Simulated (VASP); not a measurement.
TiB4: single point with PBE

The system is TiB4.

```xyz
5
Lattice="4.2101 0.0000 0.0000 0.0000 4.2101 0.0000 0.0000 0.0000 4.2101" Properties=species:S:1:pos:R:3 pbc="T T T"
Ti    0.0000    0.0000    0.0000
B     2.1050    0.0000    0.0000
B     0.0000    2.1050    0.0000
B     0.0000    0.0000    2.1050
B     2.1050    2.1050    2.1050
```

The cell was generated, and may not be a known phase.

```
Program                : VASP 6.6.1
Task                   : single point
Functional             : PBE
Potentials or basis    : VASP PAW PBE potentials, release 64 (Ti_sv, B)
Cutoff                 : 500 eV
k mesh                 : 4 × 4 × 4
Occupations            : gaussian, width 0.1 eV
Spin                   : collinear spin
Starting moments       : [1.0, 0.0, 0.0, 0.0, 0.0] μB
Dipole correction      : no
Further INCAR settings : ALGO = Normal; EDIFF = 1e-06; NBANDS = 24
```

The pressure is -0.3 GPa. The band gap on the k mesh is zero (filled and empty bands overlap). The net moment is 0.00 μB per cell. The valence electrons inside the program's atomic spheres are Ti 10.74; B 1.56, 1.30 (each value once).

Levels at points of the mesh, in eV from the Fermi level:
Spin up:
| k point | band 9 | band 10 | band 11 | band 12 | band 13 | band 14 |
| --- | --- | --- | --- | --- | --- | --- |
| (0.00, 0.00, 0.00) | -1.23 | -1.23 | -1.23 | 2.24 | 2.24 | 2.24 |
| (0.50, 0.00, 0.00) | -1.22 | -0.64 | -0.64 | 0.39 | 0.39 | 2.07 |
| (0.50, 0.50, 0.00) | -1.54 | -0.97 | -0.05 | 0.05 | 0.05 | 1.35 |
| (0.50, 0.50, 0.50) | -2.94 | -2.94 | -2.94 | -2.47 | -0.94 | -0.94 |
Spin down:
| k point | band 7 | band 8 | band 9 | band 10 | band 11 | band 12 | band 13 | band 14 | band 15 | band 16 |
| --- | --- | --- | --- | --- | --- | --- | --- | --- | --- | --- |
| (0.00, 0.00, 0.00) | -4.17 | -2.19 | -1.23 | -1.23 | -1.23 | 2.24 | 2.24 | 2.24 | 3.27 | 3.27 |
| (0.50, 0.00, 0.00) | -3.97 | -1.84 | -1.22 | -0.64 | -0.64 | 0.39 | 0.39 | 2.07 | 2.31 | 2.82 |
| (0.50, 0.50, 0.00) | -4.94 | -4.94 | -1.54 | -0.97 | -0.05 | 0.05 | 0.05 | 1.35 | 1.35 | 1.83 |
| (0.50, 0.50, 0.50) | -3.99 | -3.91 | -2.94 | -2.94 | -2.94 | -2.47 | -0.94 | -0.94 | 3.35 | 3.35 |

Wall time 64 s on 1 thread of Intel(R) Xeon(R) Processor (Emerald Rapids), with other jobs on the host, peak memory 0.2 GiB.

Caveat: the k points lie up to 0.37 Å⁻¹ apart, too coarse for converged energies and pressures of a metal.
